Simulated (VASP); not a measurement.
# LuSc (F-43m) in VASP: a series of runs

Runs on LuSc. Level: PBE. Tasks: single point, relaxation of cell and atoms.

Program: VASP 6.6.1. These are calculated values, not measurements. Logs are shortened: lines on timing, memory, paths and dates and some standing lists are left out, and cuts for length are marked.

## 1. The cell of the first run

The structure is cubic, space group F-43m (No. 216). Conventional cell: a = 6.931 Å, b = 6.931 Å, c = 6.931 Å, α = 90.00°, β = 90.00°, γ = 90.00°. Within 4.0 Å of Lu (site symmetry -43m) lie 4 Sc at 3.00 Å. Within 4.0 Å of Sc (site symmetry -43m) lie 4 Lu at 3.00 Å.

The cell was generated, and may not be a known phase.

## 2. Single point, PBE

File INCAR:

```
SYSTEM = LuSc
PREC = Accurate
ENCUT = 600
EDIFF = 1E-6
ISMEAR = 0
SIGMA = 0.2
LREAL = .False.
LASPH = .True.
NELM = 120
ALGO = Normal
ISIF = 2
LWAVE = .False.
LCHARG = .False.
GGA = PE
NBANDS = 25
GGA_COMPAT = .False.
```

File KPOINTS:

```
Automatic mesh
0
Gamma
  6 6 6
  0 0 0
```

File POSCAR:

```
LuSc
1.0
    0.0000000000      3.4656208643      3.4656208643
    3.4656208643      0.0000000000      3.4656208643
    3.4656208643      3.4656208643      0.0000000000
Lu Sc
1 1
Direct
    0.7500000000      0.7500000000      0.7500000000
    0.0000000000      0.0000000000      0.0000000000
```

Potentials or basis: VASP PAW PBE potentials, release 64 (Lu, Sc_sv).

Run with:

```bash
$ cat potpaw_PBE.64/Lu/POTCAR potpaw_PBE.64/Sc_sv/POTCAR > POTCAR
$ mpirun -np 1 vasp_std > vasp.out
```

OUTCAR:

```text
SYSTEM = LuSc
   PREC = Accurate
   ENCUT = 600
   EDIFF = 1E-6
   ISMEAR = 0
   LREAL = .False.
   LASPH = .True.
   NELM = 120
   ISIF = 2
   GGA = PE

 ion  position               nearest neighbor table
   1  0.750  0.750  0.750-   2 3.00   2 3.00   2 3.00   2 3.00
   2  0.000  0.000  0.000-   1 3.00   1 3.00   1 3.00   1 3.00

  LATTYP: Found a face centered cubic cell.
 ALAT       =     6.9312417286

  Lattice vectors:

 A1 = (   0.0000000000,   3.4656208643,   3.4656208643)
 A2 = (   3.4656208643,   0.0000000000,   3.4656208643)
 A3 = (   3.4656208643,   3.4656208643,   0.0000000000)

Analysis of symmetry for initial positions (statically):
=====================================================================
 Subroutine PRICEL returns:
 Original cell was already a primitive cell.

 Routine SETGRP: Setting up the symmetry group for a
 face centered cubic supercell.

 Subroutine GETGRP returns: Found 24 space group operations
 (whereof 24 operations were pure point group operations)
 out of a pool of 48 trial point group operations.

The static configuration has the point symmetry T_d .

Analysis of symmetry for dynamics (positions and initial velocities):
=====================================================================
 Subroutine PRICEL returns:
 Original cell was already a primitive cell.

 Routine SETGRP: Setting up the symmetry group for a
 face centered cubic supercell.

 Subroutine GETGRP returns: Found 24 space group operations
 (whereof 24 operations were pure point group operations)
 out of a pool of 48 trial point group operations.

The dynamic configuration has the point symmetry T_d .

 Subroutine INISYM returns: Found 24 space group operations
 (whereof 24 operations are pure point group operations),
 and found     1 'primitive' translations

----------------------------------------------------------------------------------------

                                     Primitive cell

  volume of cell :      83.2479

  direct lattice vectors                    reciprocal lattice vectors
     0.000000000  3.465620864  3.465620864    -0.144274293  0.144274293  0.144274293
     3.465620864  0.000000000  3.465620864     0.144274293 -0.144274293  0.144274293
     3.465620864  3.465620864  0.000000000     0.144274293  0.144274293 -0.144274293

  length of vectors
     4.901128028  4.901128028  4.901128028     0.249890406  0.249890406  0.249890406

  position of ions in fractional coordinates (direct lattice)
[... 67 lines left out ...]
   LASPH  =      T    aspherical Exc in radial PAW
   ENCUT  =  600.0 eV  44.10 Ry    6.64 a.u.   9.79  9.79  9.79*2*pi/ulx,y,z
   NELM   =    120;   NELMIN=  2; NELMDL= -5     # of ELM steps
   EDIFF  = 0.1E-05   stopping-criterion for ELM
   LREAL  =      F    real-space projection
   EDIFFG = 0.1E-04   stopping-criterion for IOM
   NSW    =      0    number of steps for IOM
   IBRION =     -1    ionic relax: 0-MD 1-quasi-New 2-CG
   NFREE  =      0    steps in history (QN), initial steepest desc. (CG)
   ISIF   =      2    stress and relaxation
   ISYM   =      2    0-nonsym 1-usesym 2-fastsym
   POTIM  = 0.5000    time-step for ionic-motion
   TEBEG  =    0.0;   TEEND  =   0.0 temperature during run
   PSTRESS=    0.0 pullay stress
   NELECT =      36.0000    total number of electrons
   NUPDOWN=      -1.0000    fix difference up-down
   EMIN   =  10.00;   EMAX   =-10.00  energy-range for DOS
   EFERMI =   0.00;   METHOD = LEGACY
   ISMEAR =     0;   SIGMA  =   0.20  broadening in eV -4-tet -1-fermi 0-gaus
   EFERMI_NEDOS =   21; number of points for ismear=-14 and -15
   IALGO  =     38    algorithm
   IMIX   =      4    mixing-type and parameters
     AMIX     =   0.40;   BMIX     =  1.00
     AMIX_MAG =   1.60;   BMIX_MAG =  1.00
  volume/ion in A,a.u.               =      41.62       280.89
  Fermi-wavevector in a.u.,A,eV,Ry     =   1.237992  2.339466 20.852629  1.532625
  Thomas-Fermi vector in A             =   2.372536
   LORBIT       =      0    0 simple, 1 ext, 2 COOP (PROOUT), +10 PAW based schemes
   GGA     = PE    functional components
   LHFCALC =     F    Hartree Fock is set to
   AEXX    =    0.0000 exact exchange contribution
   IVDW    =     0    specifies the selected vdW correction
   LEPSILON=     F    determine dielectric tensor
   LRPA    =     F    only Hartree local field effects (RPA)
 non-spin polarized calculation
 Gauss-broadening in eV      SIGMA  =   0.20
  energy-cutoff  :      600.00
  volume of cell :       83.25
 maximum number of plane-waves:      2798
   NGX = 19   NGY = 19   NGZ = 19

 number of electron      36.0000004 magnetization

 Free energy of the ion-electron system (eV)
  ---------------------------------------------------
  ext. energy  EPLUGINS =         0.00000000
  ---------------------------------------------------
  free energy    TOTEN  =        -6.79219045 eV

  energy without entropy =       -6.67623526  energy(sigma->0) =       -6.73421286

 E-fermi :   0.7594     XC(G=0):  -8.3281

 val. band max:        0.7575649306   @ k =  -0.3333   0.1667   0.0000
 cond. band min:       0.7642097952   @ k =  -0.3333   0.1667   0.0000
 fundamental gap:      0.0066448647
 Fermi energy:         0.7593792417

 k-point     1 :       0.0000    0.0000    0.0000
  band No.  band energies     occupation
      1     -56.3088      2.00000
      2     -49.2070      2.00000
      3     -27.9014      2.00000
      4     -27.9014      2.00000
      5     -27.9014      2.00000
      6     -26.9242      2.00000
[... 437 lines left out ...]
     24       3.4900      0.00000
     25       4.1562      0.00000

------------------------ aborting loop because EDIFF is reached ----------------------------------------

  FORCE on cell =-STRESS in cart. coord.  units (eV):
  Direction    XX          YY          ZZ          XY          YZ          ZX
  --------------------------------------------------------------------------------------
  -------------------------------------------------------------------------------------
  Total        0.2278635      0.2278635      0.2278635      0.0000000     -0.0000000      0.0000000
  in kB        4.3854304      4.3854304      4.3854304      0.0000000     -0.0000000      0.0000000
  external PRESSURE =       4.3854304 kB  Pullay stress =       0.0000000 kB

 VOLUME and BASIS-vectors are now :
 -----------------------------------------------------------------------------
  energy-cutoff  :      600.00
  volume of cell :       83.25
      direct lattice vectors                 reciprocal lattice vectors
     0.000000000  3.465620864  3.465620864    -0.144274293  0.144274293  0.144274293
     3.465620864  0.000000000  3.465620864     0.144274293 -0.144274293  0.144274293
     3.465620864  3.465620864  0.000000000     0.144274293  0.144274293 -0.144274293

 POSITION                                       TOTAL-FORCE (eV/Angst)
 -----------------------------------------------------------------------------------
      5.19843      5.19843      5.19843         0.000000      0.000000     -0.000000
      0.00000      0.00000      0.00000        -0.000000     -0.000000      0.000000
 -----------------------------------------------------------------------------------
    total drift:                               -0.000000     -0.000000     -0.000000

  FREE ENERGIE OF THE ION-ELECTRON SYSTEM (eV)
  ---------------------------------------------------
  free  energy   TOTEN  =        -6.7921904495 eV

  energy  without entropy=       -6.6762352619  energy(sigma->0) =       -6.73421286
```

Wall time 54 s (1 thread of Intel Xeon 8481C, shared host); peak memory 0.27 GiB.

Results:

| Property | Result |
| --- | --- |
| Free energy | -6.7922 eV |
| Pressure | 0.4 GPa |
| Band gap on the k mesh | zero (bands 18 and 19 overlap by 0.93 eV) |

Levels at points of the mesh, in eV from the Fermi level:
```tsv
k point	band 14	band 15	band 16	band 17	band 18	band 19	band 20	band 21	band 22	band 23
(0.00, 0.00, 0.00)	-5.76	-5.76	-4.28	0.20	0.20	0.35	0.35	0.35	1.74	1.74
(0.50, 0.00, 0.00)	-5.76	-5.76	-2.44	-0.86	0.15	0.15	0.33	0.49	0.49	2.36
(0.50, 0.50, 0.00)	-5.76	-5.76	-1.36	-0.79	-0.61	-0.47	0.61	0.61	1.47	2.58
```

Caveat: spin-orbit coupling is left out, which moves the levels of the heavy elements.

## 3. Relaxation of cell and atoms, PBE

This run uses another cell than the first one, of 23.60 Å³/atom.

File INCAR:

```
SYSTEM = LuSc
  PREC = Accurate
  ENCUT = 600
  EDIFF = 1E-7
  ISMEAR = 0
  SIGMA = 0.2
  LREAL = .FALSE.
  LASPH = .TRUE.
  NELM = 120
  ALGO = Normal
  ISIF = 3
  LWAVE = .FALSE.
  LCHARG = .FALSE.
  GGA = PE
  IBRION = 2
  NSW = 36
  EDIFFG = -0.08
  GGA_COMPAT = .FALSE.
  NELMIN = 4
```

File KPOINTS:

```
Automatic mesh
0
G
  6 6 6
  0 0 0
```

File POSCAR:

```
LuSc
1.0
    0.0000000000      2.8685617100      2.8685617100
    2.8685617100      0.0000000000      2.8685617100
    2.8685617100      2.8685617100      0.0000000000
Lu Sc
1 1
Direct
    0.7500000000      0.7500000000      0.7500000000
    0.0000000000      0.0000000000      0.0000000000
```

Potentials or basis: VASP PAW PBE potentials, release 64 (Lu, Sc_sv).

Run with:

```bash
$ cat potpaw_PBE.64/Lu/POTCAR potpaw_PBE.64/Sc_sv/POTCAR > POTCAR
$ mpirun -np 1 vasp_std > vasp.out
```

OUTCAR:

```text
SYSTEM = LuSc
   PREC = Accurate
   ENCUT = 600
   EDIFF = 1E-7
   ISMEAR = 0
   LREAL = .FALSE.
   LASPH = .TRUE.
   NELM = 120
   ISIF = 3
   GGA = PE
   IBRION = 2
   NSW = 36
   EDIFFG = -0.08
   NELMIN = 4

 ion  position               nearest neighbor table
   1  0.750  0.750  0.750-   2 2.48   2 2.48   2 2.48   2 2.48
   2  0.000  0.000  0.000-   1 2.48   1 2.48   1 2.48   1 2.48

  LATTYP: Found a face centered cubic cell.
 ALAT       =     5.7371234200

  Lattice vectors:

 A1 = (   0.0000000000,   2.8685617100,   2.8685617100)
 A2 = (   2.8685617100,   0.0000000000,   2.8685617100)
 A3 = (   2.8685617100,   2.8685617100,   0.0000000000)

Analysis of symmetry for initial positions (statically):
=====================================================================
 Subroutine PRICEL returns:
 Original cell was already a primitive cell.

 Routine SETGRP: Setting up the symmetry group for a
 face centered cubic supercell.

 Subroutine GETGRP returns: Found 24 space group operations
 (whereof 24 operations were pure point group operations)
 out of a pool of 48 trial point group operations.

The static configuration has the point symmetry T_d .

Analysis of symmetry for dynamics (positions and initial velocities):
=====================================================================
 Subroutine PRICEL returns:
 Original cell was already a primitive cell.

 Routine SETGRP: Setting up the symmetry group for a
 face centered cubic supercell.

 Subroutine GETGRP returns: Found 24 space group operations
 (whereof 24 operations were pure point group operations)
 out of a pool of 48 trial point group operations.

The dynamic configuration has the point symmetry T_d .

 Subroutine INISYM returns: Found 24 space group operations
 (whereof 24 operations are pure point group operations),
 and found     1 'primitive' translations

----------------------------------------------------------------------------------------

                                     Primitive cell

  volume of cell :      47.2088

  direct lattice vectors                    reciprocal lattice vectors
     0.000000000  2.868561710  2.868561710    -0.174303379  0.174303379  0.174303379
[... 82 lines left out ...]
   NFREE  =      1    steps in history (QN), initial steepest desc. (CG)
   ISIF   =      3    stress and relaxation
   ISYM   =      2    0-nonsym 1-usesym 2-fastsym
   POTIM  = 0.5000    time-step for ionic-motion
   TEBEG  =    0.0;   TEEND  =   0.0 temperature during run
   PSTRESS=    0.0 pullay stress
   NELECT =      36.0000    total number of electrons
   NUPDOWN=      -1.0000    fix difference up-down
   EMIN   =  10.00;   EMAX   =-10.00  energy-range for DOS
   EFERMI =   0.00;   METHOD = LEGACY
   ISMEAR =     0;   SIGMA  =   0.20  broadening in eV -4-tet -1-fermi 0-gaus
   EFERMI_NEDOS =   21; number of points for ismear=-14 and -15
   IALGO  =     38    algorithm
   IMIX   =      4    mixing-type and parameters
     AMIX     =   0.40;   BMIX     =  1.00
     AMIX_MAG =   1.60;   BMIX_MAG =  1.00
  volume/ion in A,a.u.               =      23.60       159.29
  Fermi-wavevector in a.u.,A,eV,Ry     =   1.495667  2.826400 30.436486  2.237019
  Thomas-Fermi vector in A             =   2.607782
   LORBIT       =      0    0 simple, 1 ext, 2 COOP (PROOUT), +10 PAW based schemes
   GGA     = PE    functional components
   LHFCALC =     F    Hartree Fock is set to
   AEXX    =    0.0000 exact exchange contribution
   IVDW    =     0    specifies the selected vdW correction
   LEPSILON=     F    determine dielectric tensor
   LRPA    =     F    only Hartree local field effects (RPA)
 conjugate gradient relaxation of ions
 non-spin polarized calculation
 Gauss-broadening in eV      SIGMA  =   0.20
  energy-cutoff  :      600.00
  volume of cell :       47.21
 maximum number of plane-waves:      1591
   NGX = 17   NGY = 17   NGZ = 17

--------------------------------------- Ionic step        1  -------------------------------------------

 number of electron      36.0000001 magnetization

 Free energy of the ion-electron system (eV)
  ---------------------------------------------------
  ext. energy  EPLUGINS =         0.00000000
  ---------------------------------------------------
  free energy    TOTEN  =        -5.74887911 eV

  energy without entropy =       -5.69126675  energy(sigma->0) =       -5.72007293

 E-fermi :   3.1709     XC(G=0): -10.6757

 val. band max:        3.1635674920   @ k =   0.5000   0.3333   0.0000
 cond. band min:       3.2517775354   @ k =   0.3333   0.3333   0.0000
 fundamental gap:      0.0882100434
 Fermi energy:         3.1709267688

 k-point     1 :       0.0000    0.0000    0.0000
  band No.  band energies     occupation
      1     -53.4013      2.00000
      2     -45.8261      2.00000
      3     -25.1393      2.00000
      4     -25.1393      2.00000
      5     -25.1393      2.00000
      6     -23.6710      2.00000
[... 568 lines left out ...]
--------------------------------------- Ionic step        6  -------------------------------------------

 number of electron      36.0000018 magnetization

 Free energy of the ion-electron system (eV)
  ---------------------------------------------------
  ext. energy  EPLUGINS =         0.00000000
  ---------------------------------------------------
  free energy    TOTEN  =        -6.78409083 eV

  energy without entropy =       -6.66510340  energy(sigma->0) =       -6.72459712

 E-fermi :   0.5586     XC(G=0):  -8.0992

 val. band max:        0.5326358597   @ k =  -0.1667   0.1667   0.0000
 cond. band min:       0.5814947598   @ k =  -0.3333   0.1667   0.0000
 fundamental gap:      0.0488589001
 Fermi energy:         0.5586186866

 k-point     1 :       0.0000    0.0000    0.0000
  band No.  band energies     occupation
      1     -56.6028      2.00000
      2     -49.5204      2.00000
      3     -28.1959      2.00000
      4     -28.1959      2.00000
      5     -28.1959      2.00000
      6     -27.2167      2.00000
[... 418 lines left out ...]
  FREE ENERGIE OF THE ION-ELECTRON SYSTEM (eV)
  ---------------------------------------------------
  free  energy   TOTEN  =        -6.7840908330 eV

  energy  without entropy=       -6.6651033986  energy(sigma->0) =       -6.72459712

 reached required accuracy - stopping structural energy minimisation
```

CONTCAR:

```text
LuSc
   1.00000000000000
    -0.0000000000000000    3.5387355950023234    3.5387355950023234
     3.5387355950023234   -0.0000000000000000    3.5387355950023234
     3.5387355950023234    3.5387355950023234   -0.0000000000000000
  Lu              Sc
     1     1
Direct
     0.7500000000000000    0.7500000000000000    0.7500000000000000
     1.0000000000000000    0.0000000000000000    1.0000000000000000

  0.00000000E+00  0.00000000E+00  0.00000000E+00
  0.00000000E+00  0.00000000E+00  0.00000000E+00
```

It took 3 min on 1 thread of Intel Xeon 8481C, shared host; peak memory 0.21 GiB.

What came out:

| Property | Result |
| --- | --- |
| Free energy | -6.7841 eV |
| Relaxed volume | 44.31 Å³/atom |
| Relaxed cell | a = 5.005 Å, b = 5.005 Å, c = 5.005 Å, α = 60.00°, β = 60.00°, γ = 60.00° |
| Space group after relaxing (to 0.1 Å) | F-43m (No. 216) |
| Energy gained by relaxing | 517.6 meV/atom |
| Ionic steps | 6 |
| Pressure after relaxing | -0.2 GPa |
| Band gap on the k mesh | zero (bands 18 and 19 overlap by 0.94 eV) |

Step by step:
```
step  energy change (eV)  largest force (eV/Å)  pressure (GPa)  volume (Å³)
   1              0.0000                0.0000           15.51        47.21
   2             -0.8894                0.0000            2.67        64.60
   3             -0.9877                0.0000            1.05        73.89
   4             -1.0133                0.0000           -0.87        95.07
   5             -1.0329                0.0000            0.37        83.69
   6             -1.0352                0.0000           -0.20        88.63
```

Final structure:
```
Lu Sc
1.0
     0.00000    3.53874    3.53874
     3.53874    0.00000    3.53874
     3.53874    3.53874    0.00000
Lu Sc
1 1
Direct
  0.75000 0.75000 0.75000
  0.00000 0.00000 0.00000
```

Caveat: the volume moved by over 15 % at a fixed basis, so the end points are rough; spin-orbit coupling is left out, which moves the levels of the heavy elements.

## 4. Single point, PBE

This run uses another cell than the first one, of 45.75 Å³/atom.

File INCAR:

```
ALGO = Normal
EDIFF = 1E-6
ENCUT = 600
GGA = PE
GGA_COMPAT = F
ISIF = 2
ISMEAR = 0
LASPH = T
LCHARG = T
LELF = T
LREAL = F
LVHAR = T
LWAVE = F
NBANDS = 25
NELM = 120
PREC = Accurate
SIGMA = 0.2
```

File KPOINTS:

```
k-points
0
Gamma
  6 6 6
```

File POSCAR:

```
LuSc
1.0
    0.0000000000      3.5765284054      3.5765284054
    3.5765284054      0.0000000000      3.5765284054
    3.5765284054      3.5765284054      0.0000000000
Lu Sc
1 1
Direct
    0.5000000000      0.5000000000      0.5000000000
    0.7500000000      0.7500000000      0.7500000000
```

Run with:

```bash
$ cat potpaw_PBE.64/Lu/POTCAR potpaw_PBE.64/Sc_sv/POTCAR > POTCAR
$ mpirun -np 1 vasp_std > vasp.out
```

Run time: 71 s. Hardware: 1 thread of Intel Xeon 8481C, shared host; peak memory 0.27 GiB.

It converged, with:

- Free energy: -6.7925 eV
- Pressure: -0.4 GPa
- Band gap on the k mesh: zero (bands 18 and 19 overlap by 0.89 eV)

Levels at points of the mesh, in eV from the Fermi level:
```csv
k point,band 15,band 16,band 17,band 18,band 19,band 20
"(0.00, 0.00, 0.00)",-5.88,-4.14,0.24,0.24,0.29,0.29
"(0.50, 0.00, 0.00)",-5.88,-2.47,-0.85,0.19,0.19,0.26
"(0.50, 0.50, 0.00)",-5.88,-1.46,-0.83,-0.52,-0.48,0.55
```

Caveat: spin-orbit coupling is left out, which moves the levels of the heavy elements.

## 5. Overview

| task | cell | gap on the mesh (eV) | pressure (GPa) |
| --- | --- | --- | --- |
| single point | a = 4.901 Å, angles 60.0°, 2 atoms | none | 0.4 |
| relaxation of cell and atoms | relaxed from a = 4.057 Å, angles 60.0°, 2 atoms | none | -0.2 |
| single point | a = 5.058 Å, angles 60.0°, 2 atoms | none | -0.4 |

Alike in all rows: level PBE; potentials or basis VASP PAW PBE potentials, release 64 (Lu, Sc_sv); no spin polarisation; k mesh 6 × 6 × 6; cutoff (eV) 600; smearing gaussian 0.2 eV.

Caveats: spin-orbit coupling is left out, which moves the levels of the heavy elements; the volume moved by over 15 % at a fixed basis, so the end points are rough (at least some runs).

Absolute energies hang on the potentials; compare differences alone.

The gap in the log of VASP goes by the Fermi energy; the results here count the filled bands.